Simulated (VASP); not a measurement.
Wanted: the native input for a VASP 6.6.1 run.

| Property | Result |
| --- | --- |
| Task | single point |
| Functional | PBE |
| Potentials or basis | VASP PAW PBE potentials, release 64 (Ce, O) |
| Cutoff | 520 eV |
| k mesh | 11 × 11 × 11 |
| Occupations | fermi-dirac, width 0.0612256 eV |
| Spin | no spin polarisation |
| Dipole correction | no |
| Further INCAR settings | ALGO = Normal; EDIFF = 1e-07; NBANDS = 22 |

The structure of Ce2O (antifluorite type) lies in POSCAR:

```
Ce2O
1.0
    0.0000000000      3.0584716405      3.0584716405
    3.0584716405      0.0000000000      3.0584716405
    3.0584716405      3.0584716405      0.0000000000
Ce O
2 1
Direct
    0.2500000000      0.2500000000      0.2500000000
    0.7500000000      0.7500000000      0.7500000000
    0.0000000000      0.0000000000      0.0000000000
```

The input as run:

INCAR

```
PREC = Accurate ; ENCUT = 520
EDIFF = 1E-7 ; ISMEAR = -1
SIGMA = 0.06122561905347299 ; LREAL = False
LASPH = True ; NELM = 60
ALGO = Normal ; ISIF = 2
LWAVE = False ; LCHARG = True
GGA = PE ; LELF = True
LVHAR = True ; NBANDS = 22
```

KPOINTS

```
regular mesh
0
Gamma
  11 11 11
```

Potentials or basis: VASP PAW PBE potentials, release 64 (Ce, O).

Command:

```console
$ cat potpaw_PBE.64/Ce/POTCAR potpaw_PBE.64/O/POTCAR > POTCAR
$ mpirun -np 1 vasp_std > vasp.out
```

Results of the run:

```json
{
 "Pressure": "-2.0 GPa",
 "Band gap on the k mesh": "zero (bands 15 and 16 overlap by 0.09 eV)"
}
```

Caveat: spin-orbit coupling is left out, which moves the levels of the heavy elements; the run has no spin polarisation; semilocal functionals describe open f shells poorly, which spoils levels, moments and volumes.

Wall time 100 s on 1 thread of AMD EPYC 7R43 64-Core Processor (Zen 3) (shared host), peak memory 0.18 GiB.
